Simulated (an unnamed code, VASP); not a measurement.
## One calculation of ZrO2, two programs

File POSCAR:

```
ZrO2
1.0
    3.6010285391      0.0000000000      0.0000000000
    0.0000000000      3.6010285391      0.0000000000
    0.0000000000      0.0000000000      5.2271598144
Zr O
2 4
Direct
    0.0000000000      0.0000000000      0.0000000000
    0.5000000000      0.5000000000      0.5000000000
    0.0000000000      0.5000000000      0.3030284338
    0.0000000000      0.5000000000      0.8030284338
    0.5000000000      0.0000000000      0.6969715662
    0.5000000000      0.0000000000      0.1969715662
```

Contents of INCAR.step1:

```
PREC = Accurate
ENCUT = 520
EDIFF = 1E-5
ISMEAR = 0
SIGMA = 0.01
LREAL = F
LASPH = T
NELM = 120
ALGO = Normal
ISIF = 2
LWAVE = T
LCHARG = F
GGA = PE
NBANDS = 33
GGA_COMPAT = F
KPAR = 4
```

The input INCAR.step2:

```
PREC = Accurate
ENCUT = 520
EDIFF = 1E-6
ISMEAR = 0
SIGMA = 0.01
LREAL = F
LASPH = T
NELM = 120
ALGO = Normal
ISIF = 2
LWAVE = F
LCHARG = F
GGA = PE
LHFCALC = T
HFSCREEN = 0.2079
PRECFOCK = Normal
ISTART = 1
NBANDS = 33
GGA_COMPAT = F
KPAR = 4
```

KPOINTS

```
regular mesh
0
Gamma
  4 4 4
```

Input for the unnamed code:

```yaml
crystal:
  lattice:
    - [3.6010285391, 0.0, 0.0]
    - [0.0, 3.6010285391, 0.0]
    - [0.0, 0.0, 5.2271598144]
  atoms:
    - { symbol: Zr, position: [0.0, 0.0, 0.0] }
    - { symbol: Zr, position: [0.5, 0.5, 0.5] }
    - { symbol: O, position: [0.0, 0.5, 0.3030284338] }
    - { symbol: O, position: [0.0, 0.5, 0.8030284338] }
    - { symbol: O, position: [0.5, 0.0, 0.6969715662] }
    - { symbol: O, position: [0.5, 0.0, 0.1969715662] }
kpoints:
  mp_grid: { grid: [4, 4, 4] }
  band_path:
    path:
      - [0.0, 0.0, 0.0]
      - [0.0, 0.5, 0.0]
      - [0.5, 0.5, 0.0]
      - [0.0, 0.0, 0.5]
      - [0.0, 0.5, 0.5]
      - [0.5, 0.5, 0.5]
      - [0.223958, 0.223958, 0.0]
    npoints: 1
hamiltonian:
  xc: hse06
scf:
  occupations: { method: fixed }
  n_extra_bands: 5
output:
  forces: true
  stress: true
  eigenvalues: true
```

Alike in both runs: task single point; functional HSE06; k mesh 4 × 4 × 4; no spin polarisation.

|  | VASP | unnamed code |
| --- | --- | --- |
| version | VASP 6.6.1 | unnamed code |
| potentials or method | VASP PAW PBE potentials, release 64 (Zr_sv, O) | plane waves, PAW |
| plane-wave cutoff (eV) | 520 | 420 |
| occupations | gaussian, width 0.01 eV | fixed |
| valence electrons in the cell | 48 | 48 |

|  | VASP | unnamed code | unnamed code less VASP |
| --- | --- | --- | --- |
| gap on the k mesh at the Fermi level (eV) | 5.70 | 5.71 | +0.009 |
| pressure (GPa) | -2.1 | -2.6 | -0.53 |
| traceless stress, the component that is largest in VASP (GPa) | -0.03 | 0.08 | +0.109 |
| rms of the force components (eV/Å) | 0.007 | 0.019 | +0.0123 |

Atom by atom the forces differ by 0.012 eV/Å (rms over components). The unnamed code's warnings: stress exchange threshold loose, stress scf threshold loose.

The k mesh is coarse, so the values compare programs but aren't converged.

Time and hardware:

- unnamed code: 25 s of wall time on 1 NVIDIA H100 GPU, with 2 threads of an AMD EPYC 7R13 (Zen 3).

Each run was timed once on a shared host, so it is rough. A time includes anything else that the run computed. The unnamed code was a development build.
